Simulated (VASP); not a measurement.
# PtSe2 in VASP: single point with PBE+D3(BJ)

Aim: the single point of PtSe2 with PBE+D3(BJ).

All numbers are computed with VASP 6.6.1; they aren't measurements. Logs are shortened: lines on timing, memory, paths and dates and some standing lists are left out, and cuts for length are marked.

## (1) The cell of the first run

The cell holds a slab with vacuum, 3 atoms: a = 3.707 Å, b = 3.707 Å, c = 23.780 Å, α = 90.00°, β = 90.00°, γ = 120.00°.

## (2) Single point, PBE+D3(BJ)

The input, INCAR:

```
ALGO     = Normal         # electronic algorithm
DIPOL    = 0.5 0.5 0.621
EDIFF    = 1E-6           # SCF threshold, eV
ENCUT    = 400            # plane-wave cutoff, eV
GGA      = PE             # functional
GGA_COMPAT= False        
IDIPOL   = 3            
ISIF     = 2              # what is computed and relaxed
ISMEAR   = 0              # smearing method
IVDW     = 12             # dispersion correction
LASPH    = True           # aspherical terms in the spheres
LCHARG   = False          # write CHGCAR
LDIPOL   = True         
LREAL    = False          # projectors in reciprocal space
LWAVE    = False          # write WAVECAR
NBANDS   = 18             # bands
NELM     = 120            # most SCF steps
NELMDL   = -8           
PREC     = Accurate       # precision mode
SIGMA    = 0.04           # smearing width, eV
```

The input, KPOINTS:

```
k-points
0
Gamma
  12 12 1
```

The input, POSCAR:

```
PtSe2
1.0
    3.7069205925      0.0000000000      0.0000000000
   -1.8534602962      3.2102874029      0.0000000000
    0.0000000000      0.0000000000     23.7800000000
Se Pt
2 1
Direct
    0.0000000000      0.0000000000      0.5659214112
    0.3333333333      0.6666666667      0.6770212410
    0.6666666667      0.3333333333      0.6212712753
```

Potentials or basis: VASP PAW PBE potentials, release 64 (Se, Pt).

On the command line:

```bash
> cat potpaw_PBE.64/Se/POTCAR potpaw_PBE.64/Pt/POTCAR > POTCAR
> mpirun -np 1 vasp_std > vasp.out
```

OUTCAR:

```text
EDIFF = 1E-6
   ENCUT = 400
   GGA = PE
   ISIF = 2
   ISMEAR = 0
   IVDW = 12
   LASPH = True
   LREAL = False
   NELM = 120
   NELMDL = -8
   PREC = Accurate
 IVDW          = 12

 ion  position               nearest neighbor table
   1  0.000  0.000  0.566-   3 2.51   3 2.51   3 2.51
   2  0.333  0.667  0.677-   3 2.52   3 2.52   3 2.52
   3  0.667  0.333  0.621-   1 2.51   1 2.51   1 2.51   2 2.52   2 2.52   2 2.52

  LATTYP: Found a hexagonal cell.
 ALAT       =     3.7069205925
 C/A-ratio  =     6.4150281633

  Lattice vectors:

 A1 = (   3.7069205925,   0.0000000000,   0.0000000000)
 A2 = (  -1.8534602962,   3.2102874029,   0.0000000000)
 A3 = (   0.0000000000,   0.0000000000,  23.7800000000)

Analysis of symmetry for initial positions (statically):
=====================================================================
 Subroutine PRICEL returns:
 Original cell was already a primitive cell.

 Routine SETGRP: Setting up the symmetry group for a
 hexagonal supercell.

 Subroutine GETGRP returns: Found  6 space group operations
 (whereof  6 operations were pure point group operations)
 out of a pool of 24 trial point group operations.

The static configuration has the point symmetry C_3v.

Analysis of symmetry for dynamics (positions and initial velocities):
=====================================================================
 Subroutine PRICEL returns:
 Original cell was already a primitive cell.

 Routine SETGRP: Setting up the symmetry group for a
 hexagonal supercell.

 Subroutine GETGRP returns: Found  6 space group operations
 (whereof  6 operations were pure point group operations)
 out of a pool of 24 trial point group operations.

The dynamic configuration has the point symmetry C_3v.

 Subroutine INISYM returns: Found  6 space group operations
 (whereof  6 operations are pure point group operations),
 and found     1 'primitive' translations

----------------------------------------------------------------------------------------

                                     Primitive cell

  volume of cell :     282.9887

  direct lattice vectors                    reciprocal lattice vectors
     3.706920592  0.000000000  0.000000000     0.269765692  0.155749295  0.000000000
    -1.853460296  3.210287403  0.000000000     0.000000000  0.311498590  0.000000000
     0.000000000  0.000000000 23.780000000     0.000000000  0.000000000  0.042052145

  length of vectors
     3.706920592  3.706920592 23.780000000     0.311498590  0.311498590  0.042052145

[... 84 lines left out ...]
   POTIM  = 0.5000    time-step for ionic-motion
   TEBEG  =    0.0;   TEEND  =   0.0 temperature during run
   PSTRESS=    0.0 pullay stress
   NELECT =      22.0000    total number of electrons
   NUPDOWN=      -1.0000    fix difference up-down
   EMIN   =  10.00;   EMAX   =-10.00  energy-range for DOS
   EFERMI =   0.00;   METHOD = LEGACY
   ISMEAR =     0;   SIGMA  =   0.04  broadening in eV -4-tet -1-fermi 0-gaus
   EFERMI_NEDOS =   21; number of points for ismear=-14 and -15
   IALGO  =     38    algorithm
   IMIX   =      4    mixing-type and parameters
     AMIX     =   0.40;   BMIX     =  1.00
     AMIX_MAG =   1.60;   BMIX_MAG =  1.00
  volume/ion in A,a.u.               =      94.33       636.57
  Fermi-wavevector in a.u.,A,eV,Ry     =   0.698703  1.320358  6.642175  0.488186
  Thomas-Fermi vector in A             =   1.782380
   LORBIT       =      0    0 simple, 1 ext, 2 COOP (PROOUT), +10 PAW based schemes
   GGA     = PE    functional components
   LHFCALC =     F    Hartree Fock is set to
   AEXX    =    0.0000 exact exchange contribution
   IVDW    =    12    specifies the selected vdW correction
   LEPSILON=     F    determine dielectric tensor
   LRPA    =     F    only Hartree local field effects (RPA)
 non-spin polarized calculation
 Gauss-broadening in eV      SIGMA  =   0.04
  energy-cutoff  :      400.00
  volume of cell :      282.99
 maximum number of plane-waves:      5194
   NGX = 13   NGY = 13   NGZ = 77

 dipolmoment           0.000000      0.000000      0.000165 electrons x Angstroem

 number of electron      21.9999999 magnetization

 dipolmoment           0.000000      0.000000     -0.000031 electrons x Angstroem

 Free energy of the ion-electron system (eV)
  ---------------------------------------------------
  ext. energy  EPLUGINS =         0.00000000
  ---------------------------------------------------
  free energy    TOTEN  =       -14.28626964 eV

  energy without entropy =      -14.28626964  energy(sigma->0) =      -14.28626964

 E-fermi :  -3.0396     XC(G=0):  -2.8467

 val. band max:       -3.2706277497   @ k =   0.0833  -0.0000   0.0000
 cond. band min:      -1.8942185057   @ k =   0.2500   0.0000   0.0000
 fundamental gap:      1.3764092440
 Fermi energy:        -3.0395943600

 k-point     1 :       0.0000    0.0000    0.0000
  band No.  band energies     occupation
      1     -17.3303      2.00000
      2     -15.5493      2.00000
      3      -8.4268      2.00000
      4      -8.3836      2.00000
      5      -8.3836      2.00000
      6      -6.1590      2.00000
[... 376 lines left out ...]
      5      -8.1850      2.00000
      6      -6.7566      2.00000
[... 10 lines left out ...]
     17       5.5074      0.00000
     18       5.7352      0.00000

------------------------ aborting loop because EDIFF is reached ----------------------------------------

 vacuum level on the upper side and lower side of the slab       (xc-potential included)        -0.007        -0.007

 Edisp (eV)   -0.89677

 E8    (eV) :    -0.4118

  FORCE on cell =-STRESS in cart. coord.  units (eV):
  Direction    XX          YY          ZZ          XY          YZ          ZX
  --------------------------------------------------------------------------------------
  -------------------------------------------------------------------------------------
  Total       0.05514     0.05514     0.08148     0.00000     0.00000     0.00000
  in kB       0.31216     0.31216     0.46130     0.00000     0.00000     0.00000
  external pressure =        0.36 kB  Pullay stress =        0.00 kB

 VOLUME and BASIS-vectors are now :
 -----------------------------------------------------------------------------
  energy-cutoff  :      400.00
  volume of cell :      282.99
      direct lattice vectors                 reciprocal lattice vectors
     3.706920592  0.000000000  0.000000000     0.269765692  0.155749295  0.000000000
    -1.853460296  3.210287403  0.000000000     0.000000000  0.311498590  0.000000000
     0.000000000  0.000000000 23.780000000     0.000000000  0.000000000  0.042052145

 POSITION                                       TOTAL-FORCE (eV/Angst)
 -----------------------------------------------------------------------------------
      0.00000      0.00000     13.45761         0.000000      0.000000     -0.081874
     -0.00000      2.14019     16.09957         0.000000     -0.000000      0.003141
      1.85346      1.07010     14.77383        -0.000000      0.000000      0.078734
 -----------------------------------------------------------------------------------
    total drift:                                0.000000      0.000000      0.000659

  FREE ENERGIE OF THE ION-ELECTRON SYSTEM (eV)
  ---------------------------------------------------
  free  energy   TOTEN  =       -15.1830367158 eV

  energy  without entropy=      -15.1830367158  energy(sigma->0) =      -15.18303672

 vacuum level on the upper side and lower side of the slab         2.378         2.379
```

OSZICAR:

```text
N       E                     dE             d eps       ncg     rms          rms(c)
DAV:   1     0.149939767020E+03    0.14994E+03   -0.64164E+03   684   0.721E+02
DAV:   2    -0.390759889885E-01   -0.14998E+03   -0.14116E+03  1012   0.154E+02
DAV:   3    -0.148896400986E+02   -0.14851E+02   -0.14753E+02   824   0.588E+01
DAV:   4    -0.151337165835E+02   -0.24408E+00   -0.24377E+00   880   0.870E+00
[... 19 lines left out ...]
DAV:  24    -0.142862640382E+02   -0.31471E-05   -0.90383E-07   728   0.422E-03    0.320E-03
DAV:  25    -0.142862665325E+02   -0.24942E-05   -0.41097E-07   696   0.306E-03    0.958E-04
DAV:  26    -0.142862677553E+02   -0.12229E-05   -0.26607E-08   730   0.893E-04    0.697E-04
DAV:  27    -0.142862691207E+02   -0.13654E-05   -0.20637E-08   648   0.549E-04    0.223E-04
DAV:  28    -0.142862696427E+02   -0.52193E-06   -0.79694E-09   714   0.301E-04
   1 F= -.15183037E+02 E0= -.15183037E+02  d E =-.342699E-17
```

stdout:

```text
POSCAR found type information on POSCAR SePt
 POSCAR found :  2 types and       3 ions
 scaLAPACK will be used
 LDA part: xc-table for (Slater+PW92), standard interpolation
 POSCAR, INCAR and KPOINTS ok, starting setup
 FFT: planning ... GRIDC
 FFT: planning ... GRID_SOFT
 FFT: planning ... GRID
 WAVECAR not read
 entering main loop
```

Wall time 99 s (1 thread of Intel Xeon 8481C, shared host); peak memory 0.3 GiB.

What came out:

| Property | Result |
| --- | --- |
| Free energy | -15.1830 eV |
| Largest force | 0.082 eV/Å |
| Band gap on the k mesh | 1.38 eV (least direct gap 1.66 eV) |
| Dispersion energy per atom | -0.299 eV |

Forces on the atoms (eV/Å):
```
Se   0.000  0.000 -0.082
Se   0.000  0.000  0.003
Pt   0.000  0.000  0.079
```

Levels at points of the mesh, in eV from the valence-band top:
```
           k point  band 8  band 9  band 10  band 11  band 12  band 13  band 14  band 15
(0.00, 0.00, 0.00)   -1.30   -0.67     0.00     0.00     2.97     2.97     4.51     5.21
(0.50, 0.00, 0.00)   -2.32   -1.97    -1.81    -1.47     2.41     2.71     4.67     6.16
```

Caveat: spin-orbit coupling is left out, which moves the levels of the heavy elements.
